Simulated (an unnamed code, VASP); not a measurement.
## H2Os3: VASP beside the unnamed code

```xyz
5
Lattice="2.8429 0.0000 0.0000 -1.4214 2.4620 0.0000 0.0000 0.0000 7.0412" Properties=species:S:1:pos:R:3 pbc="T T T"
H     1.4214    0.8207    1.3557
H     1.4214    0.8207    5.6854
Os    0.0000    0.0000    2.2600
Os    0.0000    0.0000    4.7812
Os    0.0000    1.6413    0.0000
```

Alike in both runs: functional PBE; k mesh 18 × 18 × 6; occupations gaussian, width 0.1 eV; no spin polarisation.

The unnamed code relaxed the structure, and its values are those at the end. VASP's run is a single point on that final structure, the one shown.

|  | VASP | unnamed code |
| --- | --- | --- |
| version | VASP 6.6.1 | unnamed code |
| potentials or method | VASP PAW PBE potentials, release 64 (H, Os_sv_GW) | scalar-relativistic, plane waves, PAW |
| plane-wave cutoff (eV) | 560 | 420 |
| valence electrons in the cell | 50 | 50 |

|  | VASP | unnamed code | unnamed code less VASP |
| --- | --- | --- | --- |
| gap on the k mesh at the Fermi level (eV) | none | none | - |
| pressure (GPa) | -1.2 | 0.0 | +1.21 |
| rms of the force components (eV/Å) | 0.006 | 0.003 | -0.0033 |

A gap of «none» marks a metal or a gap that the smearing closes.

Spin-orbit coupling is off throughout.

Time and hardware:

|  | VASP | unnamed code |
| --- | --- | --- |
| wall time | not given | 80 s |
| run on | 1 core | 1 thread |
| processor | Intel Xeon Platinum 8375C (Ice Lake) | Intel Xeon Platinum 8559C (Emerald Rapids) |
| launch command | `mpirun -np 1 vasp_std > vasp.out` | `dft run input.yaml --threads 1 --pin off --max-ram 2560MiB --backend cpu --events-out ev --progress --plain --runs-dir out` |

Each time is that of a single run on a shared host, so it is rough. The unnamed code's time covers its whole relaxation, of 8 steps. The unnamed code was a development build.
